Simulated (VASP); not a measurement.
Here is a VASP 6.6.1 calculation.

INCAR

```
SYSTEM = ThS
ALGO = Normal
EDIFF = 1E-6
EDIFFG = -0.01
ENCUT = 600
GGA = CA
IBRION = 2
ISIF = 4
ISMEAR = 0
LASPH = .True.
LCHARG = .False.
LREAL = .False.
LWAVE = .False.
NELM = 100
NSW = 60
PREC = Accurate
SIGMA = 0.05
```

The input KPOINTS:

```
k-points
0
Gamma
  10 10 4
  0 0 0
```

File POSCAR:

```
ThS
1.0
    3.6272960248      0.0000000000      0.0000000000
   -1.8136480124      3.1413305045      0.0000000000
    0.0000000000      0.0000000000      7.8877828974
Th S
2 2
Direct
    0.0000000000      0.0000000000      0.0000000000
    0.0000000000      0.0000000000      0.5000000000
    0.3333333333      0.6666666667      0.2500000000
    0.6666666667      0.3333333333      0.7500000000
```

Potentials or basis: VASP PAW LDA potentials, release 64 (Th, S).

Launch:

```bash
$ cat potpaw_LDA.64/Th/POTCAR potpaw_LDA.64/S/POTCAR > POTCAR
$ mpirun -np 1 vasp_std > vasp.out
```

Task: What does it give for the band gap on the k mesh?

Result: Zero (bands 18 and 19 overlap by 0.56 eV).

Final structure:
```
CELL_PARAMETERS angstrom
3.62606 0.00000 0.00000
-1.81303 3.14026 0.00000
0.00000 0.00000 7.89316
ATOMIC_POSITIONS crystal
Th 0.00000 0.00000 0.00000
Th 0.00000 0.00000 0.50000
S 0.33333 0.66667 0.25000
S 0.66667 0.33333 0.75000
```

Caveat: spin-orbit coupling is left out, which moves the levels of the heavy elements.

Run time: the LDA cell relaxation behind this (4 atoms in its input) took 2.5 min of wall time on one MPI rank of Intel Xeon Platinum 8259CL (Skylake/Cascade Lake). The host was shared, so the time is rough.
